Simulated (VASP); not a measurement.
A run of VASP 6.6.1:

Contents of INCAR:

```
SYSTEM = Mg16O15
  PREC = Accurate
  ENCUT = 520
  EDIFF = 1E-6
  ISMEAR = -1
  SIGMA = 0.01
  LREAL = Auto
  LASPH = .TRUE.
  NELM = 120
  ALGO = Normal
  ISIF = 2
  LWAVE = .FALSE.
  LCHARG = .FALSE.
  GGA = PE
  NBANDS = 82
  GGA_COMPAT = .FALSE.
```

Contents of KPOINTS:

```
Automatic mesh
0
G
  1 1 1
  0 0 0
```

Contents of POSCAR:

```
Mg16O15
1.0
   -4.2543812300      4.2543812300      4.2543812300
    4.2543812300     -4.2543812300      4.2543812300
    4.2543812300      4.2543812300     -4.2543812300
Mg O
16 15
Direct
    0.0053260389      0.0037506042      0.0035369421
   -0.0003814891      0.2501263856      0.7497619107
    0.0073533608      0.5015884531      0.5013719704
   -0.0003789035      0.7500035440      0.2499218905
    0.2526308626     -0.0009740547      0.7544161716
    0.2476688014      0.2313386946      0.5150179031
    0.2476194405      0.5152617693      0.2310358303
    0.2526447307      0.7546527512     -0.0012059333
    0.5039900949      0.0020998353      0.5020919341
    0.4904435891      0.2517555297      0.2515578511
    0.5039938558      0.5023325096      0.0018916970
    0.4887389934      0.7374557733      0.7372627958
    0.7425348903     -0.0031277169      0.2455492217
    0.7425491110      0.2457497209     -0.0033238676
    0.7606036754      0.5024909345      0.7581882830
    0.7605214072      0.7583241429      0.5022636394
   -0.0031880077     -0.0013886861      0.4990279162
    0.3803432068      0.4437385598      0.4435650916
   -0.0032101025      0.4992293556     -0.0016105750
   -0.0023509882      0.7489743697      0.7488011365
    0.2490674772     -0.0085299126      0.2478291067
    0.2490339823      0.2479932904     -0.0088044531
    0.2488139738      0.5018118698      0.7603746174
    0.2487771882      0.7605990919      0.5015983253
    0.4987009592     -0.0004220355     -0.0006117223
    0.5070400097      0.2533489459      0.7543944293
    0.5070440056      0.7546480502      0.2530957951
    0.7494704465     -0.0049397313      0.7488121839
    0.7493042649      0.2548332980      0.5005341282
    0.7493156649      0.5007197016      0.2546205762
    0.7494697413      0.7489999903     -0.0051510428
```

Potentials or basis: VASP PAW PBE potentials, release 64 (Mg, O).

Run with:

```sh
$ cat potpaw_PBE.64/Mg/POTCAR potpaw_PBE.64/O/POTCAR > POTCAR
$ mpirun -np 1 vasp_gam > vasp.out
```

Hardware: 1 thread of Intel(R) Xeon(R) Platinum 8488C (Sapphire Rapids) (shared host).

How long does it take, and how much memory?

Run time: 69 s on 1 thread of Intel(R) Xeon(R) Platinum 8488C (Sapphire Rapids), with other jobs on the host, peak memory 0.38 GiB. Counts: scf iterations 16, k points 1.
